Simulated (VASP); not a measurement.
Here is a VASP 6.6.1 calculation.

File INCAR:

```
ALGO = Normal ; EDIFF = 1E-8
ENCUT = 400 ; GGA = PE
GGA_COMPAT = False ; ISIF = 2
ISMEAR = 0 ; ISPIN = 2
LASPH = True ; LCHARG = False
LEFG = True ; LORBIT = 11
LREAL = False ; LWAVE = False
MAGMOM = 0 0 0 0 0 0.08 0 0 0.08 0.08 0 0 0 0 0.08 0 0.18 0.03 0.02 0.03 0.02 0.03 0.03 0.03 0.03 0.03 0.03 0.02 0.03 0.03 0.03 0.03 ; NBANDS = 173
NELM = 200 ; NUPDOWN = 2.0
PREC = Accurate ; SIGMA = 0.01
```

File KPOINTS:

```
Automatic mesh
0
Gamma
  1 1 1
  0.25 0.25 0.25
```

Contents of POSCAR:

```
Zn17Se15
1.0
   -5.6648850000      5.6648850000     -5.6648850000
    5.6648850000      5.6648850000      5.6648850000
    5.6648850000     -5.6648850000     -5.6648850000
Zn Se
17 15
Direct
   -0.0000462057      0.0003245960     -0.0000462057
    0.0000462057      0.2500000000      0.7503708016
    0.0000462057      0.5003708016      0.5000000000
   -0.0000462057      0.7499537943      0.2503245960
    0.2496291984     -0.0003708016      0.7496754040
    0.2464246574      0.2500000000      0.5000000000
    0.2496291984      0.4996754040      0.2496291984
    0.2503245960      0.7499537943     -0.0000462057
    0.5000000000     -0.0035753426      0.5000000000
    0.5000000000      0.2500000000      0.2464246574
    0.5000000000      0.5003708016      0.0000462057
    0.5000000000      0.7500462057      0.7503708016
    0.7496754040     -0.0003708016      0.2496291984
    0.7503708016      0.2500000000      0.0000462057
    0.7535753426      0.5035753426      0.7535753426
    0.7503708016      0.7500462057      0.5000000000
    0.5000000000      0.2500000000      0.5000000000
   -0.0016237699     -0.0016933984      0.2483066016
    0.0000000000      0.2500000000      0.0000000000
    0.0016237699      0.4999303715      0.7499303715
    0.0000000000      0.7500000000      0.5000000000
    0.2483066016     -0.0016933984     -0.0016237699
    0.2500696285      0.2500000000      0.7516933984
    0.2500696285      0.5016933984      0.5000000000
    0.2483066016      0.7483762301      0.2483066016
    0.5000000000      0.0000696285      0.7516933984
    0.5000000000      0.5016933984      0.2500696285
    0.5000000000      0.7500000000      0.0000000000
    0.7516933984      0.0000696285      0.5000000000
    0.7516933984      0.2500000000      0.2500696285
    0.7499303715      0.4999303715      0.0016237699
    0.7499303715      0.7516237699      0.7499303715
```

Potentials or basis: VASP PAW PBE potentials, release 64 (Zn, Se).

Launch:

```console
$ cat potpaw_PBE.64/Zn/POTCAR potpaw_PBE.64/Se/POTCAR > POTCAR
$ mpirun -np 1 vasp_std > vasp.out
```

Question: Predict the pressure.

Answer: 2.9 GPa.

Question: Predict the largest force.

Answer: 0.004 eV/Å.

Electric field gradients, principal values (V/Å²):
| atom | least | middle | greatest (by size) |
| --- | --- | --- | --- |
| 1 Zn | -1.339 | -1.937 | 3.277 |
| 2 Zn | -1.347 | -1.975 | 3.323 |
| 3 Zn | -1.347 | -1.975 | 3.323 |
| 4 Zn | -1.339 | -1.937 | 3.277 |
| 5 Zn | -1.360 | -1.937 | 3.298 |
| 6 Zn | -12.728 | -12.754 | 25.482 |
| 7 Zn | -1.360 | -1.937 | 3.298 |
| 8 Zn | -1.339 | -1.937 | 3.277 |
| 9 Zn | -12.728 | -12.754 | 25.482 |
| 10 Zn | -12.728 | -12.754 | 25.482 |
| 11 Zn | -1.347 | -1.975 | 3.323 |
| 12 Zn | -1.347 | -1.975 | 3.323 |
| 13 Zn | -1.360 | -1.937 | 3.298 |
| 14 Zn | -1.347 | -1.975 | 3.323 |
| 15 Zn | -12.745 | -12.745 | 25.490 |
| 16 Zn | -1.347 | -1.975 | 3.323 |
| 17 Zn | 0.020 | 0.020 | -0.041 |
| 18 Se | -12.193 | -12.572 | 24.764 |
| 19 Se | 5.332 | 5.340 | -10.672 |
| 20 Se | -12.196 | -12.573 | 24.768 |
| 21 Se | 5.332 | 5.340 | -10.672 |
| 22 Se | -12.193 | -12.572 | 24.764 |
| 23 Se | -12.188 | -12.573 | 24.760 |
| 24 Se | -12.188 | -12.573 | 24.760 |
| 25 Se | -12.193 | -12.572 | 24.764 |
| 26 Se | -12.188 | -12.573 | 24.760 |
| 27 Se | -12.188 | -12.573 | 24.760 |
| 28 Se | 5.332 | 5.340 | -10.672 |
| 29 Se | -12.188 | -12.573 | 24.760 |
| 30 Se | -12.188 | -12.573 | 24.760 |
| 31 Se | -12.196 | -12.573 | 24.768 |
| 32 Se | -12.196 | -12.573 | 24.768 |

Caveat: the k points lie up to 0.78 Å⁻¹ apart; the moment is held away from its start; without QUAD_EFG the Cq values of the log hold for a quadrupole moment of 1 mb, not for the nuclei; the total moment is fixed, so each spin has its own Fermi level and the state may be an excited one.

The VASP run behind this (32 atoms in its input) took 22 min (wall time) on one MPI rank of Intel Xeon 8259CL. The host was shared with other jobs, which can slow a run.
